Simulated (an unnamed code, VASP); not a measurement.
**One calculation of ScHO2, two programs**

```
CELL_PARAMETERS angstrom
10.31504 0.00000 0.00000
0.00000 3.21959 0.00000
0.00000 0.00000 4.76734
ATOMIC_POSITIONS crystal
Sc 0.35573 0.25000 0.42756
Sc 0.85573 0.25000 0.07244
Sc 0.64427 0.75000 0.57244
Sc 0.14427 0.75000 0.92756
H 0.59253 0.25000 0.11398
H 0.09253 0.25000 0.38602
H 0.40747 0.75000 0.88602
H 0.90747 0.75000 0.61398
O 0.69414 0.25000 0.81857
O 0.19414 0.25000 0.68143
O 0.30586 0.75000 0.18143
O 0.80586 0.75000 0.31857
O 0.55975 0.25000 0.30899
O 0.05975 0.25000 0.19101
O 0.44025 0.75000 0.69101
O 0.94025 0.75000 0.80899
```

Alike in both runs: task electric field gradients; functional r2SCAN; k mesh 2 × 6 × 4; occupations fermi-dirac, width 0.02 eV; no spin polarisation.

```csv
,VASP,unnamed code
version,VASP 6.6.1,unnamed code
potentials or method,"VASP PAW PBE potentials, release 64 (Sc_sv, H, O)","plane-wave PAW, scalar-relativistic"
plane-wave cutoff (eV),520,500
valence electrons in the cell,96,96
```

The unnamed code gave:

```
gap on the k mesh at the Fermi level (eV)                     : 5.18
pressure (GPa)                                                : -1.1
traceless stress, the component that is largest in VASP (GPa) : 0.25
rms of the force components (eV/Å)                            : 0.056
size of Vzz on the site where it differs most (V/Å²)          : 97.9
```

Problem. Which values does VASP return?

Solution. gap on the k mesh at the Fermi level (eV): 5.21; pressure (GPa): 0.1; traceless stress, the component that is largest in VASP (GPa): 0.05; rms of the force components (eV/Å): 0.007; size of Vzz on the site where it differs most (V/Å²): 91.8.

VASP's potentials were made for PBE, not for r2SCAN. Atom by atom the forces differ by 0.053 eV/Å (rms over components).

How long it took:

- unnamed code: 27 s of wall time on 1 thread of an Intel Xeon Platinum 8488C (Sapphire Rapids), started by `dft run input.yaml --threads 1 --pin off --max-ram 3072MiB --backend cpu --events-out ev --progress --plain --runs-dir out`.

Each time is that of a single run on a host shared with other jobs, which can slow it. A run may also have computed things that aren't shown. The unnamed code was a development build.
